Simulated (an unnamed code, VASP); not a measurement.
# BP: VASP beside the unnamed code

Contents of INCAR:

```
ALGO = Normal ; EDIFF = 1E-7
EDIFFG = -0.05 ; ENCUT = 500
GGA = PS ; GGA_COMPAT = False
IBRION = 2 ; ISIF = 3
ISMEAR = 0 ; LASPH = True
LCHARG = False ; LREAL = False
LWAVE = False ; NELM = 120
NELMIN = 4 ; NSW = 80
PREC = Accurate ; SIGMA = 0.1
```

KPOINTS

```
k-points
0
Gamma
  8 8 8
```

Contents of POSCAR:

```
BP
1.0
    0.0000000000      2.4186628217      2.4186628217
    2.4186628217      0.0000000000      2.4186628217
    2.4186628217      2.4186628217      0.0000000000
B P
1 1
Direct
    0.0000000000      0.0000000000      0.0000000000
    0.2500000000      0.2500000000      0.2500000000
```

Input for the unnamed code:

```yaml
crystal:
  lattice:
    - [0.0, 2.4186628217, 2.4186628217]
    - [2.4186628217, 0.0, 2.4186628217]
    - [2.4186628217, 2.4186628217, 0.0]
  atoms:
    - { symbol: B, position: [0.0, 0.0, 0.0] }
    - { symbol: P, position: [0.25, 0.25, 0.25] }
basis:
  ecutwfc: 420
kpoints:
  mp_grid: { grid: [8, 8, 8] }
hamiltonian:
  xc: pbesol
scf:
  occupations: { method: gaussian, width: 0.1 }
output:
  forces: true
  stress: true
  eigenvalues: true
relax:
  adjacent_minimum: "off"
  f_tol: 0.05
  max_steps: 60
  cell: { stress_tol: 0.5 }
```

Alike in both runs: task relaxation of cell and atoms; functional PBEsol; k mesh 8 × 8 × 8; occupations gaussian, width 0.1 eV; no spin polarisation.

```csv
,VASP,unnamed code
version,VASP 6.6.1,unnamed code
potentials or method,"VASP PAW PBE potentials, release 64 (B, P), cutoff 500 eV","scalar-relativistic, plane waves, PAW"
valence electrons in the cell,8,8
```

```tsv
	VASP	unnamed code	unnamed code less VASP
gap on the k mesh at the Fermi level, each at its own relaxed structure (eV)	1.15	1.16	+0.005
relaxed volume (Å³/atom)	11.57	11.57	+0.009
relaxed cell length with the largest relative difference (Å)	3.198	3.199	+0.0008
```

VASP's potentials were made for PBE, not for PBEsol.

Noted on VASP's run: the volume moved by over 15 %.

Time and hardware:

- unnamed code: 6 s of wall time on 1 thread of an Intel Xeon Platinum 8488C (Sapphire Rapids), started by `dft run input.yaml --threads 1 --pin off --max-ram 2560MiB --backend cpu --events-out ev --progress --plain --runs-dir out`.

Each run was timed once on a shared host, so it is rough. The unnamed code's time covers its whole relaxation, of 5 steps. The unnamed code was a development build. These times show the scale of the cost.
